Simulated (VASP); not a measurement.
# AlNi in VASP: further runs

The runs below take AlNi through single point, with PBE.

Program: VASP 6.6.1. These are calculated values, not measurements. Logs are shortened: lines on timing, memory, paths and dates and some standing lists are left out, and cuts for length are marked.

**1. The cell of the first run**

The cell holds a wire or tube with vacuum around it, 10 atoms: a = 13.100 Å, b = 13.600 Å, c = 4.091 Å, α = 90.00°, β = 90.00°, γ = 90.00°.

**2. Single point, PBE**

Contents of INCAR:

```
  PREC = Accurate
  ENCUT = 520
  EDIFF = 1E-7
  ISMEAR = 0
  SIGMA = 0.05
  LREAL = False
  LASPH = True
  NELM = 80
  ALGO = Normal
  ISIF = 2
  LWAVE = False
  LCHARG = False
  GGA = PE
  NBANDS = 44
```

Contents of KPOINTS:

```
regular mesh
0
Gamma
  1 1 13
```

Contents of POSCAR:

```
AlNi
1.0
   13.1000000000      0.0000000000      0.0000000000
    0.0000000000     13.6000000000      0.0000000000
    0.0000000000      0.0000000000      4.0914379709
Al Ni
5 5
Direct
    0.3438382454      0.5531816826      0.0000000000
    0.6561617546      0.5531816826      0.0000000000
    0.6561617546      0.3404549522      0.0000000000
    0.5000000000      0.5531816826      0.5000000000
    0.5000000000      0.3404549522      0.5000000000
    0.5000000000      0.6595450478      0.0000000000
    0.5000000000      0.4468183174      0.0000000000
    0.3438382454      0.4468183174      0.5000000000
    0.6561617546      0.6595450478      0.5000000000
    0.6561617546      0.4468183174      0.5000000000
```

Potentials or basis: VASP PAW PBE potentials, release 64 (Al, Ni).

On the command line:

```console
$ cat potpaw_PBE.64/Al/POTCAR potpaw_PBE.64/Ni/POTCAR > POTCAR
$ mpirun -np 1 vasp_std > vasp.out
```

OUTCAR:

```text
PREC = Accurate
   ENCUT = 520
   EDIFF = 1E-7
   ISMEAR = 0
   LREAL = False
   LASPH = True
   NELM = 80
   ISIF = 2
   GGA = PE

 ion  position               nearest neighbor table
   1  0.344  0.553  0.000-   7 2.51   6 2.51   8 2.51   8 2.51   4 2.89   4 2.89
   2  0.656  0.553  0.000-   7 2.51   6 2.51  10 2.51  10 2.51   9 2.51   9 2.51   3 2.89   4 2.89
                             4 2.89
   3  0.656  0.340  0.000-   7 2.51  10 2.51  10 2.51   2 2.89   5 2.89   5 2.89
   4  0.500  0.553  0.500-   8 2.51  10 2.51   9 2.51   7 2.51   7 2.51   6 2.51   6 2.51   5 2.89
                             1 2.89   2 2.89   1 2.89   2 2.89
   5  0.500  0.340  0.500-   8 2.51  10 2.51   7 2.51   7 2.51   4 2.89   3 2.89   3 2.89
   6  0.500  0.660  0.000-   1 2.51   2 2.51   4 2.51   4 2.51   7 2.89   9 2.89   9 2.89
   7  0.500  0.447  0.000-   1 2.51   2 2.51   3 2.51   4 2.51   4 2.51   5 2.51   5 2.51   6 2.89
                             8 2.89  10 2.89   8 2.89  10 2.89
   8  0.344  0.447  0.500-   4 2.51   5 2.51   1 2.51   1 2.51   7 2.89   7 2.89
   9  0.656  0.660  0.500-   4 2.51   2 2.51   2 2.51  10 2.89   6 2.89   6 2.89
  10  0.656  0.447  0.500-   4 2.51   5 2.51   2 2.51   2 2.51   3 2.51   3 2.51   9 2.89   7 2.89
                             7 2.89

  LATTYP: Found a simple orthorhombic cell.
 ALAT       =     4.0914379709
 B/A-ratio  =     3.2018082868
 C/A-ratio  =     3.3240147099

  Lattice vectors:

 A1 = (   0.0000000000,   0.0000000000,   4.0914379709)
 A2 = (  13.1000000000,   0.0000000000,   0.0000000000)
 A3 = (   0.0000000000,  13.6000000000,   0.0000000000)

Analysis of symmetry for initial positions (statically):
=====================================================================
 Subroutine PRICEL returns:
 Original cell was already a primitive cell.

 Routine SETGRP: Setting up the symmetry group for a
 simple orthorhombic supercell.

 Subroutine GETGRP returns: Found  2 space group operations
 (whereof  2 operations were pure point group operations)
 out of a pool of  8 trial point group operations.

The static configuration has the point symmetry C_1h.

Analysis of symmetry for dynamics (positions and initial velocities):
=====================================================================
 Subroutine PRICEL returns:
 Original cell was already a primitive cell.

 Routine SETGRP: Setting up the symmetry group for a
 simple orthorhombic supercell.

 Subroutine GETGRP returns: Found  2 space group operations
 (whereof  2 operations were pure point group operations)
 out of a pool of  8 trial point group operations.

The dynamic configuration has the point symmetry C_1h.

 Subroutine INISYM returns: Found  2 space group operations
 (whereof  2 operations are pure point group operations),
 and found     1 'primitive' translations

----------------------------------------------------------------------------------------

                                     Primitive cell

  volume of cell :     728.9306

  direct lattice vectors                    reciprocal lattice vectors
    13.100000000  0.000000000  0.000000000     0.076335878  0.000000000  0.000000000
     0.000000000 13.600000000  0.000000000     0.000000000  0.073529412  0.000000000
     0.000000000  0.000000000  4.091437971     0.000000000  0.000000000  0.244412846

  length of vectors
    13.100000000 13.600000000  4.091437971     0.076335878  0.073529412  0.244412846

  position of ions in fractional coordinates (direct lattice)
     0.343838245  0.553181683  0.000000000
     0.656161755  0.553181683  0.000000000
     0.656161755  0.340454952  0.000000000
     0.500000000  0.553181683  0.500000000
     0.500000000  0.340454952  0.500000000
     0.500000000  0.659545048  0.000000000
     0.500000000  0.446818317  0.000000000
     0.343838245  0.446818317  0.500000000
     0.656161755  0.659545048  0.500000000
     0.656161755  0.446818317  0.500000000

  ion indices of the primitive-cell ions
   primitive index   ion index
                 1           1
                 2           2
                 3           3
                 4           4
                 5           5
                 6           6
                 7           7
                 8           8
                 9           9
                10          10

----------------------------------------------------------------------------------------

 KPOINTS: regular mesh

Automatic generation of k-mesh.
 Grid dimensions read from file:
 generate k-points for:    1    1   13

 Generating k-lattice:

  Cartesian coordinates                     Fractional coordinates (reciprocal lattice)
     0.076335878  0.000000000  0.000000000     1.000000000  0.000000000  0.000000000
     0.000000000  0.073529412  0.000000000     0.000000000  1.000000000  0.000000000
     0.000000000  0.000000000  0.018800988     0.000000000  0.000000000  0.076923077

  Length of vectors
     0.076335878  0.073529412  0.018800988

  Shift w.r.t. Gamma in fractional coordinates (k-lattice)
     0.000000000  0.000000000  0.000000000

 Subroutine IBZKPT returns following result:
 ===========================================

 Found      7 irreducible k-points:

 Following reciprocal coordinates:
            Coordinates               Weight
  0.000000  0.000000  0.000000      1.000000
  0.000000  0.000000  0.076923      2.000000
  0.000000  0.000000  0.153846      2.000000
  0.000000  0.000000  0.230769      2.000000
  0.000000  0.000000  0.307692      2.000000
  0.000000  0.000000  0.384615      2.000000
  0.000000  0.000000  0.461538      2.000000
   k-points           NKPTS =      7   k-points in BZ     NKDIM =      7   number of bands    NBANDS=     44
   number of dos      NEDOS =    301   number of ions     NIONS =     10
   total plane-waves  NPLWV = 317520
   dimension x,y,z NGX =    98 NGY =  108 NGZ =   30
   dimension x,y,z NGXF=   196 NGYF=  216 NGZF=   60
   ions per type =               5   5
   NGX,Y,Z   is equivalent  to a cutoff of  12.44, 13.20, 12.19 a.u.
   NGXF,Y,Z  is equivalent  to a cutoff of  24.87, 26.40, 24.38 a.u.
 SYSTEM =  unknown system
   PREC   = accura    normal or accurate (medium, high low for compatibility)
   ISTART =      0    job   : 0-new  1-cont  2-samecut
   ICHARG =      2    charge: 1-file 2-atom 10-const
   ISPIN  =      1    spin polarized calculation?
   LNONCOLLINEAR =      F non collinear calculations
   LSORBIT =      F    spin-orbit coupling
   LASPH  =      T    aspherical Exc in radial PAW
   ENCUT  =  520.0 eV  38.22 Ry    6.18 a.u.  24.36 25.29  7.61*2*pi/ulx,y,z
   NELM   =     80;   NELMIN=  2; NELMDL= -5     # of ELM steps
   EDIFF  = 0.1E-06   stopping-criterion for ELM
   LREAL  =      F    real-space projection
   EDIFFG = 0.1E-05   stopping-criterion for IOM
   NSW    =      0    number of steps for IOM
   IBRION =     -1    ionic relax: 0-MD 1-quasi-New 2-CG
   NFREE  =      0    steps in history (QN), initial steepest desc. (CG)
   ISIF   =      2    stress and relaxation
   ISYM   =      2    0-nonsym 1-usesym 2-fastsym
   POTIM  = 0.5000    time-step for ionic-motion
   TEBEG  =    0.0;   TEEND  =   0.0 temperature during run
   PSTRESS=    0.0 pullay stress
   NELECT =      65.0000    total number of electrons
   NUPDOWN=      -1.0000    fix difference up-down
   EMIN   =  10.00;   EMAX   =-10.00  energy-range for DOS
   EFERMI =   0.00;   METHOD = LEGACY
   ISMEAR =     0;   SIGMA  =   0.05  broadening in eV -4-tet -1-fermi 0-gaus
   EFERMI_NEDOS =   21; number of points for ismear=-14 and -15
   IALGO  =     38    algorithm
   IMIX   =      4    mixing-type and parameters
     AMIX     =   0.40;   BMIX     =  1.00
     AMIX_MAG =   1.60;   BMIX_MAG =  1.00
  volume/ion in A,a.u.               =      72.89       491.91
  Fermi-wavevector in a.u.,A,eV,Ry     =   0.731393  1.382132  7.278234  0.534935
  Thomas-Fermi vector in A             =   1.823598
   LORBIT       =      0    0 simple, 1 ext, 2 COOP (PROOUT), +10 PAW based schemes
   GGA     = PE    functional components
   LHFCALC =     F    Hartree Fock is set to
   AEXX    =    0.0000 exact exchange contribution
   IVDW    =     0    specifies the selected vdW correction
   LEPSILON=     F    determine dielectric tensor
   LRPA    =     F    only Hartree local field effects (RPA)
 non-spin polarized calculation
 Gauss-broadening in eV      SIGMA  =   0.05
  energy-cutoff  :      520.00
  volume of cell :      728.93
 maximum number of plane-waves:     19687
 NGX is ok and might be reduce to    98

 number of electron      65.0000037 magnetization

 Free energy of the ion-electron system (eV)
  ---------------------------------------------------
  ext. energy  EPLUGINS =         0.00000000
  ---------------------------------------------------
  free energy    TOTEN  =       -41.09012383 eV

  energy without entropy =      -41.07832148  energy(sigma->0) =      -41.08422265

 E-fermi :  -1.8342     XC(G=0):  -3.5450

 val. band max:       -1.8745176622   @ k =   0.0000   0.0000   0.4615
 cond. band min:      -1.8182320943   @ k =   0.0000   0.0000   0.3846
 fundamental gap:      0.0562855679
 Fermi energy:        -1.8341946027

 k-point     1 :       0.0000    0.0000    0.0000
  band No.  band energies     occupation
      1     -10.7006      2.00000
      2      -8.4869      2.00000
      3      -8.0983      2.00000
      4      -6.3677      2.00000
      5      -5.4743      2.00000
      6      -5.1384      2.00000
[... 36 lines left out ...]
     43       1.5136      0.00000
     44       1.9860      0.00000

 k-point     2 :       0.0000    0.0000    0.0769
  band No.  band energies     occupation
      1     -10.6484      2.00000
      2      -8.4401      2.00000
      3      -8.0538      2.00000
      4      -6.3534      2.00000
      5      -5.4350      2.00000
      6      -5.1595      2.00000
[... 227 lines left out ...]
 k-point     7 :       0.0000    0.0000    0.4615
  band No.  band energies     occupation
      1      -8.8970      2.00000
      2      -8.2978      2.00000
      3      -6.9715      2.00000
      4      -6.7010      2.00000
      5      -6.3912      2.00000
      6      -5.9722      2.00000
[... 36 lines left out ...]
     43       1.4172      0.00000
     44       2.3546      0.00000

------------------------ aborting loop because EDIFF is reached ----------------------------------------

  FORCE on cell =-STRESS in cart. coord.  units (eV):
  Direction    XX          YY          ZZ          XY          YZ          ZX
  --------------------------------------------------------------------------------------
  -------------------------------------------------------------------------------------
  Total       -7.5214251     -7.1504932    -12.0793842     -0.8055540      0.0000000      0.0000000
  in kB      -16.5319675    -15.7166654    -26.5502858     -1.7705942      0.0000000      0.0000000
  external PRESSURE =     -19.5996395 kB  Pullay stress =       0.0000000 kB

 VOLUME and BASIS-vectors are now :
 -----------------------------------------------------------------------------
  energy-cutoff  :      520.00
  volume of cell :      728.93
      direct lattice vectors                 reciprocal lattice vectors
    13.100000000  0.000000000  0.000000000     0.076335878  0.000000000  0.000000000
     0.000000000 13.600000000  0.000000000     0.000000000  0.073529412  0.000000000
     0.000000000  0.000000000  4.091437971     0.000000000  0.000000000  0.244412846

 POSITION                                       TOTAL-FORCE (eV/Angst)
 -----------------------------------------------------------------------------------
      4.50428      7.52327      0.00000         0.502931     -0.498202      0.000000
      8.59572      7.52327      0.00000        -0.052893      0.548862      0.000000
      8.59572      4.63019      0.00000        -0.215466      0.656613      0.000000
      6.55000      7.52327      2.04572        -0.024476      0.684484      0.000000
      6.55000      4.63019      2.04572         0.104048      0.805122      0.000000
      6.55000      8.96981      0.00000         0.473476     -0.911842      0.000000
      6.55000      6.07673      0.00000        -0.349390     -0.603677      0.000000
      4.50428      6.07673      2.04572         1.228854      0.709430      0.000000
      8.59572      8.96981      2.04572        -1.020689     -1.177618      0.000000
      8.59572      6.07673      2.04572        -0.646396     -0.213173      0.000000
 -----------------------------------------------------------------------------------
    total drift:                               -0.000247      0.000123     -0.000001

  FREE ENERGIE OF THE ION-ELECTRON SYSTEM (eV)
  ---------------------------------------------------
  free  energy   TOTEN  =       -41.0901238270 eV

  energy  without entropy=      -41.0783214793  energy(sigma->0) =      -41.08422265
```

Wall time 6.9 min (1 thread of Intel Xeon 6975P-C (Granite Rapids), shared host); peak memory 0.69 GiB.

Results:

* Free energy: -41.0901 eV
* Largest force: 1.558 eV/Å
* Band gap on the k mesh: zero (an odd number of electrons rules out a gap without spin polarisation)

Forces on the atoms (eV/Å):
```
Al   0.503 -0.498  0.000
Al  -0.053  0.549  0.000
Al  -0.215  0.657  0.000
Al  -0.024  0.684  0.000
Al   0.104  0.805  0.000
Ni   0.473 -0.912  0.000
Ni  -0.349 -0.604  0.000
Ni   1.229  0.709  0.000
Ni  -1.021 -1.178  0.000
Ni  -0.646 -0.213  0.000
```

Spin polarisation is off, so any magnetic state and its effect on volume and gap are missing.

**3. Single point, PBE**

This run uses another cell than the first one.

Contents of INCAR:

```
SYSTEM = AlNi
PREC     = Accurate       ! precision mode
ENCUT    = 520            ! plane-wave cutoff, eV
EDIFF    = 1E-7           ! SCF threshold, eV
ISMEAR   = 0              ! smearing method
SIGMA    = 0.05           ! smearing width, eV
LREAL    = .False.        ! projectors in reciprocal space
LASPH    = .True.         ! aspherical terms in the spheres
NELM     = 100            ! most SCF steps
ALGO     = Fast           ! electronic algorithm
ISIF     = 2              ! what is computed and relaxed
LWAVE    = .False.        ! write WAVECAR
LCHARG   = .True.         ! write CHGCAR
GGA      = PE             ! functional
LELF     = .True.         ! ELF
LVHAR    = .True.       
NBANDS   = 44             ! bands
```

Contents of KPOINTS:

```
Automatic mesh
0
Gamma
  1 1 13
  0 0 0
```

Contents of POSCAR:

```
AlNi
1.0
   13.1000000000      0.0000000000      0.0000000000
    0.0000000000     13.6000000000      0.0000000000
    0.0000000000      0.0000000000      3.8544276536
Al Ni
5 5
Direct
    0.3505537913      0.5565510567      0.0000000000
    0.6621395734      0.5527003988      0.0000000000
    0.6600060038      0.3499302903      0.0000000000
    0.4954679008      0.5586415533      0.5000000000
    0.4977739393      0.3379722938      0.5000000000
    0.5134543304      0.6576764117      0.0000000000
    0.4931132328      0.4366318659      0.0000000000
    0.3580248341      0.4524960897      0.5000000000
    0.6395792313      0.6522788407      0.5000000000
    0.6422106719      0.4451211990      0.5000000000
```

Potentials or basis: VASP PAW PBE potentials, release 64 (Al, Ni).

On the command line:

```console
$ cat potpaw_PBE.64/Al/POTCAR potpaw_PBE.64/Ni/POTCAR > POTCAR
$ mpirun -np 1 vasp_std > vasp.out
```

It took 8.7 min on 1 thread of Oxide Virtual Turin-like, shared host; peak memory 0.7 GiB.

It converged, with:

```yaml
Free_energy: -42.0741 eV
Largest_force: 0.032 eV/Å
Band_gap_on_the_k_mesh: zero (an odd number of electrons rules out a gap without spin polarisation)
```

Forces on the atoms (eV/Å):
```
Al   0.002  0.001  0.000
Al  -0.007  0.012  0.000
Al  -0.023 -0.014  0.000
Al  -0.004  0.005  0.000
Al   0.010 -0.018  0.000
Ni  -0.010  0.018  0.000
Ni   0.010 -0.005  0.000
Ni  -0.030 -0.012  0.000
Ni   0.029  0.010  0.000
Ni   0.023  0.003  0.000
```

Levels at points of the mesh, in eV from the Fermi level:
```csv
k point,band 28,band 29,band 30,band 31,band 32,band 33,band 34,band 35,band 36,band 37
"(0.00, 0.00, 0.00)",-0.82,-0.60,-0.58,-0.50,-0.17,0.43,0.77,0.79,1.18,2.58
```

Spin polarisation is off, so any magnetic state and its effect on volume and gap are missing.

**4. Single point, PBE**

Contents of INCAR:

```
  PREC = Accurate
  ENCUT = 520
  EDIFF = 1E-7
  ISMEAR = 0
  SIGMA = 0.05
  LREAL = False
  LASPH = True
  NELM = 80
  ALGO = Fast
  ISIF = 2
  LWAVE = False
  LCHARG = False
  GGA = PE
  NBANDS = 44
```

Contents of KPOINTS:

```
regular mesh
0
Gamma
  1 1 13
```

Contents of POSCAR:

```
AlNi
1.0
   13.1000000000      0.0000000000      0.0000000000
    0.0000000000     13.6000000000      0.0000000000
    0.0000000000      0.0000000000      4.0914379709
Al Ni
5 5
Direct
    0.3438382454      0.5531816826      0.0000000000
    0.6561617546      0.5531816826      0.0000000000
    0.6561617546      0.3404549522      0.0000000000
    0.5000000000      0.5531816826      0.5000000000
    0.5000000000      0.3404549522      0.5000000000
    0.5000000000      0.6595450478      0.0000000000
    0.5000000000      0.4468183174      0.0000000000
    0.3438382454      0.4468183174      0.5000000000
    0.6561617546      0.6595450478      0.5000000000
    0.6561617546      0.4468183174      0.5000000000
```

On the command line:

```console
$ cat potpaw_PBE.64/Al/POTCAR potpaw_PBE.64/Ni/POTCAR > POTCAR
$ mpirun -np 1 vasp_std > vasp.out
```

Run time: 8.6 min. Hardware: 1 thread of Oxide Virtual Turin-like, shared host; peak memory 0.71 GiB.

It converged, with:

```yaml
Free_energy: -41.0901 eV
Largest_force: 1.558 eV/Å
Band_gap_on_the_k_mesh: zero (an odd number of electrons rules out a gap without spin polarisation)
```

Forces on the atoms (eV/Å):
```
Al   0.503 -0.498  0.000
Al  -0.053  0.549  0.000
Al  -0.215  0.657  0.000
Al  -0.024  0.684  0.000
Al   0.104  0.805  0.000
Ni   0.473 -0.912  0.000
Ni  -0.349 -0.604  0.000
Ni   1.229  0.709  0.000
Ni  -1.021 -1.178  0.000
Ni  -0.646 -0.213  0.000
```

Levels at points of the mesh, in eV from the Fermi level:
| k point | band 28 | band 29 | band 30 | band 31 | band 32 | band 33 | band 34 | band 35 | band 36 | band 37 |
| --- | --- | --- | --- | --- | --- | --- | --- | --- | --- | --- |
| (0.00, 0.00, 0.00) | -0.64 | -0.54 | -0.47 | -0.42 | -0.12 | 0.42 | 0.46 | 0.77 | 1.15 | 2.53 |

Spin polarisation is off, so any magnetic state and its effect on volume and gap are missing.

The gap in the log of VASP goes by the Fermi energy; the results here count the filled bands.